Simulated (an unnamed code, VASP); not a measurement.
## MgF2 in VASP and in the unnamed code

File INCAR:

```
SYSTEM = MgF2
  PREC = Accurate
  ENCUT = 750
  EDIFF = 1E-6
  ISMEAR = 0
  SIGMA = 0.1
  LREAL = .FALSE.
  LASPH = .TRUE.
  NELM = 120
  ALGO = Normal
  ISIF = 2
  LWAVE = .FALSE.
  LCHARG = .FALSE.
  GGA = PE
  NBANDS = 60
  GGA_COMPAT = .FALSE.
```

Contents of KPOINTS:

```
Automatic mesh
0
G
  4 4 4
  0 0 0
```

File POSCAR:

```
MgF2
1.0
    5.0123390000      0.0000000000      0.0000000000
    0.0000000000      5.0123390000      0.0000000000
    0.0000000000      0.0000000000      5.0123390000
Mg F
4 8
Direct
    0.0000000000      0.5000000000      0.5000000000
    0.5000000000      0.5000000000      0.0000000000
    0.5000000000      0.0000000000      0.5000000000
    0.0000000000      0.0000000000      0.0000000000
    0.3399270000      0.1600730000      0.8399270000
    0.1600730000      0.8399270000      0.3399270000
    0.8399270000      0.3399270000      0.1600730000
    0.6600730000      0.6600730000      0.6600730000
    0.3399270000      0.3399270000      0.3399270000
    0.1600730000      0.6600730000      0.8399270000
    0.8399270000      0.1600730000      0.6600730000
    0.6600730000      0.8399270000      0.1600730000
```

Input for the unnamed code:

```yaml
crystal:
  lattice:
    - [5.012339, 0.0, 0.0]
    - [0.0, 5.012339, 0.0]
    - [0.0, 0.0, 5.012339]
  atoms:
    - { symbol: Mg, position: [0.0, 0.5, 0.5] }
    - { symbol: Mg, position: [0.5, 0.5, 0.0] }
    - { symbol: Mg, position: [0.5, 0.0, 0.5] }
    - { symbol: Mg, position: [0.0, 0.0, 0.0] }
    - { symbol: F, position: [0.339927, 0.160073, 0.839927] }
    - { symbol: F, position: [0.160073, 0.839927, 0.339927] }
    - { symbol: F, position: [0.839927, 0.339927, 0.160073] }
    - { symbol: F, position: [0.660073, 0.660073, 0.660073] }
    - { symbol: F, position: [0.339927, 0.339927, 0.339927] }
    - { symbol: F, position: [0.160073, 0.660073, 0.839927] }
    - { symbol: F, position: [0.839927, 0.160073, 0.660073] }
    - { symbol: F, position: [0.660073, 0.839927, 0.160073] }
basis:
  ecutwfc: 420
kpoints:
  mp_grid: { grid: [4, 4, 4] }
hamiltonian:
  xc: pbe
  pseudopotentials: { kind: paw, paw: { folder: soft_1 } }
scf:
  occupations: { method: gaussian, width: 0.1 }
output:
  forces: true
  stress: true
  eigenvalues: true
```

Alike in both runs: task single point; functional PBE; k mesh 4 × 4 × 4; occupations gaussian, width 0.1 eV; no spin polarisation.

```csv
,VASP,unnamed code
version,VASP 6.6.1,unnamed code
potentials or method,"VASP PAW PBE potentials, release 64 (Mg_sv, F), cutoff 750 eV","scalar-relativistic, plane waves, PAW"
valence electrons in the cell,96,96
```

The unnamed code gave:

```
gap on the k mesh at the Fermi level (eV) : 6.73
least direct gap on the mesh (eV)         : 6.73
pressure (GPa)                            : 0.2
```

What did VASP give for the same quantities?

gap on the k mesh at the Fermi level (eV): 6.72; least direct gap on the mesh (eV): 6.72; pressure (GPa): -0.3.

Cost of the runs:

- unnamed code: 0.49 s of wall time on 8 threads of an Intel Xeon 6975P-C (Granite Rapids), started by `dft run input.yaml --threads 8 --pin off --max-ram 22528MiB --backend cpu --events-out ev --progress --plain --runs-dir out`.

Each time is that of a single run on a host shared with other jobs, which can slow it. A time includes anything else that the run computed. The unnamed code was a development build.
